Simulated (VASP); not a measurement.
Input of a VASP 6.6.1 run:

INCAR

```
ALGO = Normal
EDIFF = 1E-6
ENCUT = 520
GGA = PE
ISIF = 2
ISMEAR = 0
LASPH = True
LCHARG = False
LREAL = False
LWAVE = False
NBANDS = 33
NELM = 100
PREC = Accurate
SIGMA = 0.1
```

File KPOINTS:

```
k-points
0
Gamma
  4 4 4
```

Contents of POSCAR:

```
GeSb2Te4
1.0
    0.0000000000      6.3384969409      6.3384969409
    6.3384969409      0.0000000000      6.3384969409
    6.3384969409      6.3384969409      0.0000000000
Ge Sb Te
1 2 4
Direct
    0.2500000000      0.2500000000      0.2500000000
    0.5000000000      0.5000000000      0.5000000000
    0.0000000000      0.0000000000      0.0000000000
    0.3707682841      0.3707682841      0.3707682841
    0.3707682841      0.3707682841      0.8876951477
    0.3707682841      0.8876951477      0.3707682841
    0.8876951477      0.3707682841      0.3707682841
```

Potentials or basis: VASP PAW PBE potentials, release 64 (Ge_d, Sb, Te).

The run is started by

```bash
$ cat potpaw_PBE.64/Ge_d/POTCAR potpaw_PBE.64/Sb/POTCAR potpaw_PBE.64/Te/POTCAR > POTCAR
$ mpirun -np 1 vasp_std > vasp.out
```

**Question.** Estimate the band gap on the k mesh.

**Answer.** Zero (bands 24 and 25 overlap by 0.04 eV).

**Question.** What does it give for the largest force?

**Answer.** 0.006 eV/Å.

**Question.** Predict the pressure.

**Answer.** -0.2 GPa.

Forces in eV/Å, atoms in the order of the input:
```
Ge   0.000  0.000  0.000
Sb   0.000  0.000  0.000
Sb   0.000  0.000  0.000
Te   0.003  0.003  0.003
Te  -0.003 -0.003  0.003
Te  -0.003  0.003 -0.003
Te   0.003 -0.003 -0.003
```

Caveat: spin-orbit coupling is left out, which moves the levels of the heavy elements.

The PBE single point behind this (7 atoms in its input) needed 4.6 min (wall time) on one MPI rank of Intel Xeon Platinum 8259CL (Skylake/Cascade Lake). The host was shared with other jobs.
